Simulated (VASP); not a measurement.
Write the native input for VASP 6.6.1 that does the following.

- Task: relaxation of cell and atoms
- Functional: PBE
- Potentials or basis: VASP PAW PBE potentials, release 64 (V_sv, N)
- Cutoff: 600 eV
- k mesh: 2 × 2 × 2
- Occupations: gaussian, width 0.1 eV
- Spin: collinear spin, ferromagnetic start
- Starting moments: [0.3, 0.0] μB
- Dipole correction: no
- Further INCAR settings: ALGO = Normal; EDIFF = 1e-07; IBRION = 2; EDIFFG = -0.07; NSW = 25; ISIF = 3

The structure of VN lies in POSCAR:

```
VN
1.0
    0.0000000000      2.0624650000      2.0624650000
    2.0624650000      0.0000000000      2.0624650000
    2.0624650000      2.0624650000      0.0000000000
V N
1 1
Direct
    0.0000000000      0.0000000000      0.0000000000
    0.5000000000      0.5000000000      0.5000000000
```

These files were run (other wordings do the same):

INCAR

```
SYSTEM = VN
PREC = Accurate ; ENCUT = 600
EDIFF = 1E-7 ; ISMEAR = 0
SIGMA = 0.1 ; LREAL = .FALSE.
LASPH = .TRUE. ; NELM = 200
ALGO = Normal ; ISIF = 3
LWAVE = .FALSE. ; LCHARG = .FALSE.
ISPIN = 2 ; MAGMOM = 0.3 0
LORBIT = 11 ; LMAXMIX = 4
GGA = PE ; IBRION = 2
NSW = 25 ; EDIFFG = -0.07
GGA_COMPAT = .FALSE. ; NELMIN = 4
```

KPOINTS

```
Automatic mesh
0
G
  2 2 2
  0 0 0
```

Potentials or basis: VASP PAW PBE potentials, release 64 (V_sv, N).

The run is started by

```bash
$ cat potpaw_PBE.64/V_sv/POTCAR potpaw_PBE.64/N/POTCAR > POTCAR
$ mpirun -np 1 vasp_std > vasp.out
```

Results of the run:

| Item | Value |
| --- | --- |
| Pressure after relaxing | -0.6 GPa |
| Net moment | 0.00 μB per cell |
| Valence electrons inside the program's atomic spheres | V 11.53; N 3.81 |

Caveat: the k points lie up to 1.32 Å⁻¹ apart in the final cell, too coarse for converged energies, forces and pressures; the relaxation stopped at its first step, so nothing moved; the highest band is partly filled, so the run has too few bands.

Run time: 10 s on 1 thread of Intel Xeon 8259CL, with other jobs on the host, peak memory 0.15 GiB.
